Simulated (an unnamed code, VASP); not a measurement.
Two plane-wave programs on KAlCl3

The input POSCAR:

```
KAlCl3
1.0
    6.8675430000      0.0000000000      0.0000000000
   -3.4337720000      5.9474700000      0.0000000000
    0.0000000000      0.0000000000      5.8317340000
K Cl Al
2 6 2
Direct
    0.3333000000      0.6667000000      0.7500000000
    0.6666000000      0.3333000000      0.2500000000
    0.1566000000      0.8434000000      0.2500000000
    0.3132000000      0.1566000000      0.7500000000
    0.1566000000      0.3132000000      0.2500000000
    0.8434000000      0.1566000000      0.7500000000
    0.6868000000      0.8434000000      0.2500000000
    0.8434000000      0.6868000000      0.7500000000
    0.0000000000      0.0000000000      0.0000000000
    0.0000000000      0.0000000000      0.5000000000
```

Contents of INCAR.step1:

```
ALGO = Normal
EDIFF = 1E-4
ENCUT = 520
GGA = PE
ISMEAR = 1
LASPH = True
LCHARG = False
LREAL = False
LWAVE = True
NBANDS = 44
NELM = 100
PREC = Accurate
SIGMA = 0.0206
```

The input INCAR.step2:

```
ALGO = Normal
EDIFF = 1E-6
ENCUT = 520
ISIF = 2
ISMEAR = 1
ISTART = 1
LASPH = True
LCHARG = False
LMIXTAU = True
LREAL = False
LWAVE = False
METAGGA = R2SCAN
NBANDS = 44
NELM = 100
PREC = Accurate
SIGMA = 0.0206
```

KPOINTS

```
k-points
0
Gamma
  5 5 5
```

Input for the unnamed code:

```yaml
crystal:
  lattice:
    - [6.867543, 0.0, 0.0]
    - [-3.433772, 5.94747, 0.0]
    - [0.0, 0.0, 5.831734]
  atoms:
    - { symbol: K, position: [0.3333, 0.6667, 0.75] }
    - { symbol: K, position: [0.6666, 0.3333, 0.25] }
    - { symbol: Cl, position: [0.1566, 0.8434, 0.25] }
    - { symbol: Cl, position: [0.3132, 0.1566, 0.75] }
    - { symbol: Cl, position: [0.1566, 0.3132, 0.25] }
    - { symbol: Cl, position: [0.8434, 0.1566, 0.75] }
    - { symbol: Cl, position: [0.6868, 0.8434, 0.25] }
    - { symbol: Cl, position: [0.8434, 0.6868, 0.75] }
    - { symbol: Al, position: [0.0, 0.0, 0.0] }
    - { symbol: Al, position: [0.0, 0.0, 0.5] }
  symmetry: { tolerance: 0.0003 }
kpoints:
  mp_grid: { grid: [5, 5, 5], shift: [0, 0, 0] }
  band_path:
    path:
      - [0.0, 0.0, 0.0]
      - [0.4999999, 1.4e-07, 0.0]
      - [0.33333326, 0.33333354, 0.0]
      - [0.0, 0.0, 0.0]
      - [0.0, 0.0, 0.5]
      - [0.4999999, 1.4e-07, 0.5]
      - [0.33333326, 0.33333354, 0.5]
      - [0.0, 0.0, 0.5]
      - [0.4999999, 1.4e-07, 0.5]
      - [0.4999999, 1.4e-07, 0.0]
      - [0.33333326, 0.33333354, 0.5]
    npoints: 6
magnetization:
  spin_polarized: false
scf:
  occupations: { method: methfessel_paxton, width: 0.0206 }
  lower_state_search: "off"
  max_iter: 200
hamiltonian:
  pseudopotentials: { kind: paw }
  xc: r2scan
basis:
  ecutwfc: 500
  fft_grid_basis: typed
output:
  forces: true
  stress: true
  eigenvalues: true
  bader: true
  populations: true
  elf: true
  write_potential: true
  volumetric_format: npy
  dos:
    e_range: [-12, 8]
    de: 0.05
    projected: { site_lists: { Al: [Al], Cl: [Cl], K: [K] } }
checkpoint:
  read: saved_state
```

Alike in both runs: task single point; functional r2SCAN; k mesh 5 × 5 × 5; occupations methfessel-paxton of order 1, width 0.0206 eV; no spin polarisation.

|  | VASP | unnamed code |
| --- | --- | --- |
| version | VASP 6.6.1 | unnamed code |
| potentials or method | VASP PAW PBE potentials, release 64 (K_sv, Cl, Al) | PAW plane waves |
| plane-wave cutoff (eV) | 520 | 500 |
| valence electrons in the cell | 66 | 66 |

```csv
,VASP,unnamed code,unnamed code less VASP
pressure (GPa),4.9,5.0,+0.07
"traceless stress, the component that is largest in VASP (GPa)",1.28,1.32,+0.038
rms of the force components (eV/Å),0.506,0.508,+0.0019
```

VASP's potentials were made for PBE, not for r2SCAN. Atom by atom the forces differ by 0.002 eV/Å (rms over components). The unnamed code's warnings: structure snapped to symmetry.
